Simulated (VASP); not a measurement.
# SnSeS in VASP: further runs

Runs on SnSeS. Level: PBE+D3(BJ). Tasks: single point.

All numbers are computed with VASP 6.6.1; they aren't measurements. Logs are shortened: lines on timing, memory, paths and dates and some standing lists are left out, and cuts for length are marked.

## (1) The cell of the first run

The cell holds a slab with vacuum, 3 atoms: a = 3.964 Å, b = 3.964 Å, c = 32.000 Å, α = 90.00°, β = 90.00°, γ = 120.00°.

## (2) Single point, PBE+D3(BJ)

INCAR reads:

```
SYSTEM = SnSeS
PREC     = Accurate       ! precision mode
ENCUT    = 400            ! plane-wave cutoff, eV
EDIFF    = 1E-6           ! SCF threshold, eV
ISMEAR   = 0              ! smearing method
SIGMA    = 0.01           ! smearing width, eV
LREAL    = .FALSE.        ! projectors in reciprocal space
LASPH    = .TRUE.         ! aspherical terms in the spheres
NELM     = 120            ! most SCF steps
ALGO     = Normal         ! electronic algorithm
ISIF     = 2              ! what is computed and relaxed
LWAVE    = .FALSE.        ! write WAVECAR
LCHARG   = .TRUE.         ! write CHGCAR
LDIPOL   = .TRUE.       
IDIPOL   = 3            
DIPOL    = 0.5 0.5 0.500
GGA      = PE             ! functional
IVDW     = 12             ! dispersion correction
LELF     = .TRUE.         ! ELF
LVHAR    = .TRUE.       
LVACPOTAV= .TRUE.       
NBANDS   = 20             ! bands
GGA_COMPAT= .FALSE.      
NELMDL   = -8
```

KPOINTS reads:

```
regular mesh
0
G
  12 12 1
  0 0 0
```

POSCAR reads:

```
SnSeS
1.0
    3.9640000000      0.0000000000      0.0000000000
   -1.9820000000      3.4329247006      0.0000000000
    0.0000000000      0.0000000000     32.0000000000
Sn S Se
1 1 1
Direct
    0.0000000000      0.0000000000      0.5015850166
    0.3333333333      0.6666666667      0.5494294631
    0.3333333333      0.6666666667      0.4488982131
```

Potentials or basis: VASP PAW PBE potentials, release 64 (Sn_d, S, Se).

The run is started by

```
cat potpaw_PBE.64/Sn_d/POTCAR potpaw_PBE.64/S/POTCAR potpaw_PBE.64/Se/POTCAR > POTCAR
mpirun -np 1 vasp_std > vasp.out
```

OUTCAR:

```text
SYSTEM = SnSeS
   PREC = Accurate
   ENCUT = 400
   EDIFF = 1E-6
   ISMEAR = 0
   LREAL = .FALSE.
   LASPH = .TRUE.
   NELM = 120
   ISIF = 2
   GGA = PE
   IVDW = 12
   NELMDL = -8
 IVDW          = 12

 ion  position               nearest neighbor table
   1  0.000  0.000  0.502-   2 2.75   2 2.75   2 2.75   3 2.84   3 2.84   3 2.84
   2  0.333  0.667  0.549-   1 2.75   1 2.75   1 2.75
   3  0.333  0.667  0.449-   1 2.84   1 2.84   1 2.84

  LATTYP: Found a hexagonal cell.
 ALAT       =     3.9640000000
 C/A-ratio  =     8.0726538850

  Lattice vectors:

 A1 = (   3.9640000000,   0.0000000000,   0.0000000000)
 A2 = (  -1.9820000000,   3.4329247006,   0.0000000000)
 A3 = (   0.0000000000,   0.0000000000,  32.0000000000)

Analysis of symmetry for initial positions (statically):
=====================================================================
 Subroutine PRICEL returns:
 Original cell was already a primitive cell.

 Routine SETGRP: Setting up the symmetry group for a
 hexagonal supercell.

 Subroutine GETGRP returns: Found  6 space group operations
 (whereof  6 operations were pure point group operations)
 out of a pool of 24 trial point group operations.

The static configuration has the point symmetry C_3v.

Analysis of symmetry for dynamics (positions and initial velocities):
=====================================================================
 Subroutine PRICEL returns:
 Original cell was already a primitive cell.

 Routine SETGRP: Setting up the symmetry group for a
 hexagonal supercell.

 Subroutine GETGRP returns: Found  6 space group operations
 (whereof  6 operations were pure point group operations)
 out of a pool of 24 trial point group operations.

The dynamic configuration has the point symmetry C_3v.

 Subroutine INISYM returns: Found  6 space group operations
 (whereof  6 operations are pure point group operations),
 and found     1 'primitive' translations

----------------------------------------------------------------------------------------

                                     Primitive cell

  volume of cell :     435.4596

  direct lattice vectors                    reciprocal lattice vectors
     3.964000000  0.000000000  0.000000000     0.252270434  0.145648403  0.000000000
    -1.982000000  3.432924701  0.000000000     0.000000000  0.291296806  0.000000000
     0.000000000  0.000000000 32.000000000     0.000000000  0.000000000  0.031250000

  length of vectors
     3.964000000  3.964000000 32.000000000     0.291296806  0.291296806  0.031250000

  position of ions in fractional coordinates (direct lattice)
     0.000000000  0.000000000  0.501585017
     0.333333333  0.666666667  0.549429463
     0.333333333  0.666666667  0.448898213

  ion indices of the primitive-cell ions
   primitive index   ion index
                 1           1
                 2           2
                 3           3

----------------------------------------------------------------------------------------

 KPOINTS: regular mesh

Automatic generation of k-mesh.
 Grid dimensions read from file:
 generate k-points for:   12   12    1

 Generating k-lattice:

  Cartesian coordinates                     Fractional coordinates (reciprocal lattice)
     0.021022536  0.012137367  0.000000000     0.083333333  0.000000000  0.000000000
     0.000000000  0.024274734  0.000000000     0.000000000  0.083333333  0.000000000
     0.000000000  0.000000000  0.031250000     0.000000000  0.000000000  1.000000000

  Length of vectors
     0.024274734  0.024274734  0.031250000

  Shift w.r.t. Gamma in fractional coordinates (k-lattice)
     0.000000000  0.000000000  0.000000000

 Subroutine IBZKPT returns following result:
 ===========================================

 Found     19 irreducible k-points:

 Following reciprocal coordinates:
            Coordinates               Weight
  0.000000  0.000000  0.000000      1.000000
  0.083333  0.000000  0.000000      6.000000
  0.166667  0.000000  0.000000      6.000000
  0.250000  0.000000  0.000000      6.000000
  0.333333  0.000000  0.000000      6.000000
  0.416667  0.000000  0.000000      6.000000
[... 11 lines left out ...]
  0.333333  0.250000  0.000000     12.000000
  0.333333  0.333333  0.000000      2.000000
   k-points           NKPTS =     19   k-points in BZ     NKDIM =     19   number of bands    NBANDS=     20
   number of dos      NEDOS =    301   number of ions     NIONS =      3
   total plane-waves  NPLWV = 164640
   dimension x,y,z NGX =    28 NGY =   28 NGZ =  210
   dimension x,y,z NGXF=    56 NGYF=   56 NGZF=  420
   ions per type =               1   1   1
   NGX,Y,Z   is equivalent  to a cutoff of  11.74, 11.74, 10.91 a.u.
   NGXF,Y,Z  is equivalent  to a cutoff of  23.49, 23.49, 21.82 a.u.
 SYSTEM =  SnSeS
   PREC   = accura    normal or accurate (medium, high low for compatibility)
   ISTART =      0    job   : 0-new  1-cont  2-samecut
   ICHARG =      2    charge: 1-file 2-atom 10-const
   ISPIN  =      1    spin polarized calculation?
   LNONCOLLINEAR =      F non collinear calculations
   LSORBIT =      F    spin-orbit coupling
   LASPH  =      T    aspherical Exc in radial PAW
   ENCUT  =  400.0 eV  29.40 Ry    5.42 a.u.   6.46  6.46 52.18*2*pi/ulx,y,z
   NELM   =    120;   NELMIN=  2; NELMDL= -8     # of ELM steps
   EDIFF  = 0.1E-05   stopping-criterion for ELM
   LREAL  =      F    real-space projection
[... 7 lines left out ...]
   TEBEG  =    0.0;   TEEND  =   0.0 temperature during run
   PSTRESS=    0.0 pullay stress
   NELECT =      26.0000    total number of electrons
   NUPDOWN=      -1.0000    fix difference up-down
   EMIN   =  10.00;   EMAX   =-10.00  energy-range for DOS
   EFERMI =   0.00;   METHOD = LEGACY
   ISMEAR =     0;   SIGMA  =   0.01  broadening in eV -4-tet -1-fermi 0-gaus
   EFERMI_NEDOS =   21; number of points for ismear=-14 and -15
   IALGO  =     38    algorithm
   IMIX   =      4    mixing-type and parameters
     AMIX     =   0.40;   BMIX     =  1.00
     AMIX_MAG =   1.60;   BMIX_MAG =  1.00
  volume/ion in A,a.u.               =     145.15       979.54
  Fermi-wavevector in a.u.,A,eV,Ry     =   0.639858  1.209155  5.570466  0.409418
  Thomas-Fermi vector in A             =   1.705672
   LORBIT       =      0    0 simple, 1 ext, 2 COOP (PROOUT), +10 PAW based schemes
   GGA     = PE    functional components
   LHFCALC =     F    Hartree Fock is set to
   AEXX    =    0.0000 exact exchange contribution
   IVDW    =    12    specifies the selected vdW correction
   LEPSILON=     F    determine dielectric tensor
   LRPA    =     F    only Hartree local field effects (RPA)
 non-spin polarized calculation
 Gauss-broadening in eV      SIGMA  =   0.01
  energy-cutoff  :      400.00
  volume of cell :      435.46
 maximum number of plane-waves:      7979
 NGX is ok and might be reduce to    28
   NGX = 13   NGY = 13   NGZ =105

 number of electron      25.9999988 magnetization

 dipolmoment           0.000000      0.000000      0.030705 electrons x Angstroem

 Free energy of the ion-electron system (eV)
  ---------------------------------------------------
  ext. energy  EPLUGINS =         0.00000000
  ---------------------------------------------------
  free energy    TOTEN  =       -11.35878222 eV

  energy without entropy =      -11.35870358  energy(sigma->0) =      -11.35874290

 E-fermi :  -4.2556     XC(G=0):  -2.0544

 val. band max:       -4.2556213281   @ k =   0.3333   0.3333   0.0000
 cond. band min:      -4.1440083872   @ k =   0.5000   0.0000   0.0000
 fundamental gap:      0.1116129409
 Fermi energy:        -4.2556151442

 k-point     1 :       0.0000    0.0000    0.0000
  band No.  band energies     occupation
      1     -26.0068      2.00000
      2     -26.0068      2.00000
      3     -25.9516      2.00000
      4     -25.9489      2.00000
      5     -25.9489      2.00000
      6     -17.5308      2.00000
[... 12 lines left out ...]
     19       1.6807      0.00000
     20       1.8280      0.00000

 k-point     2 :       0.0833    0.0000    0.0000
  band No.  band energies     occupation
      1     -26.0074      2.00000
      2     -26.0047      2.00000
      3     -25.9509      2.00000
      4     -25.9503      2.00000
      5     -25.9493      2.00000
      6     -17.4779      2.00000
[... 12 lines left out ...]
     19       1.7550      0.00000
     20       1.9138      0.00000

 k-point     3 :       0.1667    0.0000    0.0000
  band No.  band energies     occupation
      1     -26.0093      2.00000
      2     -25.9988      2.00000
      3     -25.9558      2.00000
      4     -25.9502      2.00000
      5     -25.9470      2.00000
      6     -17.3258      2.00000
[... 12 lines left out ...]
     19       1.9494      0.00000
     20       2.1680      0.00000

 k-point     4 :       0.2500    0.0000    0.0000
  band No.  band energies     occupation
      1     -26.0121      2.00000
      2     -25.9908      2.00000
      3     -25.9625      2.00000
      4     -25.9514      2.00000
      5     -25.9421      2.00000
      6     -17.0962      2.00000
[... 12 lines left out ...]
     19       2.2516      0.00000
     20       2.5927      0.00000

 k-point     5 :       0.3333    0.0000    0.0000
  band No.  band energies     occupation
      1     -26.0150      2.00000
      2     -25.9828      2.00000
      3     -25.9693      2.00000
      4     -25.9526      2.00000
      5     -25.9371      2.00000
      6     -16.8337      2.00000
[... 12 lines left out ...]
     19       2.7142      0.00000
     20       3.1964      0.00000
[... 238 lines left out ...]
      6     -16.4554      2.00000
[... 12 lines left out ...]
     19       3.6467      0.00000
     20       4.0122      0.00000

 k-point    17 :       0.2500    0.2500    0.0000
  band No.  band energies     occupation
      1     -26.0074      2.00000
      2     -25.9843      2.00000
      3     -25.9722      2.00000
      4     -25.9576      2.00000
      5     -25.9333      2.00000
      6     -16.5375      2.00000
[... 12 lines left out ...]
     19       3.2282      0.00000
     20       3.7101      0.00000

 k-point    18 :       0.3333    0.2500    0.0000
  band No.  band energies     occupation
      1     -26.0051      2.00000
      2     -25.9841      2.00000
      3     -25.9734      2.00000
      4     -25.9593      2.00000
      5     -25.9322      2.00000
      6     -16.4153      2.00000
[... 12 lines left out ...]
     19       3.7540      0.00000
     20       3.9932      0.00000

 k-point    19 :       0.3333    0.3333    0.0000
  band No.  band energies     occupation
      1     -26.0018      2.00000
      2     -25.9862      2.00000
      3     -25.9731      2.00000
      4     -25.9606      2.00000
      5     -25.9320      2.00000
      6     -16.3704      2.00000
[... 12 lines left out ...]
     19       3.4497      0.00000
     20       4.1665      0.00000

------------------------ aborting loop because EDIFF is reached ----------------------------------------

 Edisp (eV)   -0.62713

 E8    (eV) :    -0.2833

  FORCE on cell =-STRESS in cart. coord.  units (eV):
  Direction    XX          YY          ZZ          XY          YZ          ZX
  --------------------------------------------------------------------------------------
  -------------------------------------------------------------------------------------
  Total      -4.81025    -4.81025     1.58260    -0.00000    -0.00000     0.00000
  in kB     -17.69826   -17.69826     5.82281    -0.00000    -0.00000     0.00000
  external pressure =       -9.86 kB  Pullay stress =        0.00 kB

 VOLUME and BASIS-vectors are now :
 -----------------------------------------------------------------------------
  energy-cutoff  :      400.00
  volume of cell :      435.46
      direct lattice vectors                 reciprocal lattice vectors
     3.964000000  0.000000000  0.000000000     0.252270434  0.145648403  0.000000000
    -1.982000000  3.432924701  0.000000000     0.000000000  0.291296806  0.000000000
     0.000000000  0.000000000 32.000000000     0.000000000  0.000000000  0.031250000

 POSITION                                       TOTAL-FORCE (eV/Angst)
 -----------------------------------------------------------------------------------
      0.00000      0.00000     16.05072        -0.000000      0.000000      0.056124
     -0.00000      2.28862     17.58174        -0.000000     -0.000000      0.471303
     -0.00000      2.28862     14.36474         0.000000      0.000000     -0.527427
 -----------------------------------------------------------------------------------
    total drift:                               -0.000000     -0.000000      0.001255

  FREE ENERGIE OF THE ION-ELECTRON SYSTEM (eV)
  ---------------------------------------------------
  free  energy   TOTEN  =       -11.9859133986 eV

  energy  without entropy=      -11.9858347589  energy(sigma->0) =      -11.98587408

 vacuum level on the upper side and lower side of the slab         2.063         1.656
```

It took 4.1 min on 1 thread of Intel Xeon 8481C, shared host; peak memory 0.48 GiB.

Results:

```yaml
Free_energy: -11.9859 eV
Largest_force: 0.527 eV/Å
Band_gap_on_the_k_mesh: zero (bands 13 and 14 overlap by 0.19 eV)
Dispersion_energy_per_atom: -0.209 eV
```

Forces on the atoms (eV/Å):
```
Sn   0.000  0.000  0.056
S    0.000  0.000  0.471
Se   0.000  0.000 -0.527
```

Caveat: spin-orbit coupling is left out, which moves the levels of the heavy elements.

## (3) Single point, PBE+D3(BJ)

This run uses another cell than the first one.

INCAR reads:

```
ALGO = Normal
DIPOL = 0.5 0.5 0.500
EDIFF = 1E-6
ENCUT = 400
GGA = PE
GGA_COMPAT = F
IDIPOL = 3
ISIF = 2
ISMEAR = 0
IVDW = 12
LASPH = T
LCHARG = F
LDIPOL = T
LREAL = F
LWAVE = F
NBANDS = 20
NELM = 120
NELMDL = -8
PREC = Accurate
SIGMA = 0.01
```

KPOINTS reads:

```
k-points
0
Gamma
  12 12 1
```

POSCAR reads:

```
SnSeS
1.0
    3.5720000000      0.0000000000      0.0000000000
   -1.7860000000      3.0934427423      0.0000000000
    0.0000000000      0.0000000000     32.0000000000
Sn S Se
1 1 1
Direct
    0.0000000000      0.0000000000      0.5017596244
    0.3333333333      0.6666666667      0.5530544631
    0.3333333333      0.6666666667      0.4452732131
```

Potentials or basis: VASP PAW PBE potentials, release 64 (Sn_d, S, Se).

The run is started by

```
cat potpaw_PBE.64/Sn_d/POTCAR potpaw_PBE.64/S/POTCAR potpaw_PBE.64/Se/POTCAR > POTCAR
mpirun -np 1 vasp_std > vasp.out
```

Run time: 2.3 min. Hardware: 1 thread of Intel Xeon 8481C, shared host; peak memory 0.4 GiB.

The run converged. Its results:

```
Free energy                : -12.3312 eV
Largest force              : 0.585 eV/Å
Band gap on the k mesh     : zero (bands 13 and 14 overlap by 0.23 eV)
Dispersion energy per atom : -0.256 eV
```

Forces in eV/Å, atoms in the order of the input:
```
Sn   0.000  0.000  0.143
S    0.000  0.000 -0.585
Se   0.000  0.000  0.442
```

Levels at points of the mesh, in eV from the Fermi level:
| k point | band 11 | band 12 | band 13 | band 14 | band 15 | band 16 |
| --- | --- | --- | --- | --- | --- | --- |
| (0.00, 0.00, 0.00) | -1.06 | 0.09 | 0.09 | 0.74 | 4.06 | 4.68 |
| (0.50, 0.00, 0.00) | -2.51 | -1.09 | -0.89 | -0.14 | 2.08 | 4.06 |

Caveat: spin-orbit coupling is left out, which moves the levels of the heavy elements.

## (4) Single point, PBE+D3(BJ)

This run uses another cell than the first one.

INCAR reads:

```
SYSTEM = SnSeS
PREC = Accurate
ENCUT = 400
EDIFF = 1E-6
ISMEAR = 0
SIGMA = 0.01
LREAL = .False.
LASPH = .True.
NELM = 120
ALGO = Normal
ISIF = 2
LWAVE = .False.
LCHARG = .True.
LDIPOL = .True.
IDIPOL = 3
DIPOL = 0.5 0.5 0.500
GGA = PE
IVDW = 12
LELF = .True.
LVHAR = .True.
LVACPOTAV = .True.
NBANDS = 20
GGA_COMPAT = .False.
NELMDL = -8
```

KPOINTS reads:

```
regular mesh
0
Gamma
  12 12 1
  0 0 0
```

POSCAR reads:

```
SnSeS
1.0
    3.3770000000      0.0000000000      0.0000000000
   -1.6885000000      2.9245677886      0.0000000000
    0.0000000000      0.0000000000     32.0000000000
Sn S Se
1 1 1
Direct
    0.0000000000      0.0000000000      0.5019334797
    0.3333333333      0.6666666667      0.5566638381
    0.3333333333      0.6666666667      0.4416638381
```

The run is started by

```
cat potpaw_PBE.64/Sn_d/POTCAR potpaw_PBE.64/S/POTCAR potpaw_PBE.64/Se/POTCAR > POTCAR
mpirun -np 1 vasp_std > vasp.out
```

Wall time 3.1 min (1 thread of Intel Xeon 8481C, shared host); peak memory 0.39 GiB.

It converged, with:

* Free energy: -11.8364 eV
* Largest force: 1.188 eV/Å
* Band gap on the k mesh: zero (bands 13 and 14 overlap by 1.23 eV)
* Dispersion energy per atom: -0.280 eV

Forces in eV/Å, atoms in the order of the input:
```
Sn   0.000  0.000  1.097
S    0.000  0.000 -1.188
Se   0.000  0.000  0.091
```

Levels at points of the mesh, in eV from the Fermi level:
| k point | band 9 | band 10 | band 11 | band 12 | band 13 | band 14 | band 15 | band 16 | band 17 | band 18 |
| --- | --- | --- | --- | --- | --- | --- | --- | --- | --- | --- |
| (0.00, 0.00, 0.00) | -3.23 | -0.10 | -0.10 | 0.71 | 0.71 | 1.02 | 4.52 | 5.15 | 5.32 | 5.61 |
| (0.50, 0.00, 0.00) | -4.98 | -4.62 | -1.77 | -1.37 | -0.52 | -0.51 | 2.30 | 4.26 | 5.25 | 6.24 |

Caveat: spin-orbit coupling is left out, which moves the levels of the heavy elements.

(Part 1 of 2 ends here.)

The gap in the log of VASP goes by the Fermi energy; the results here count the filled bands.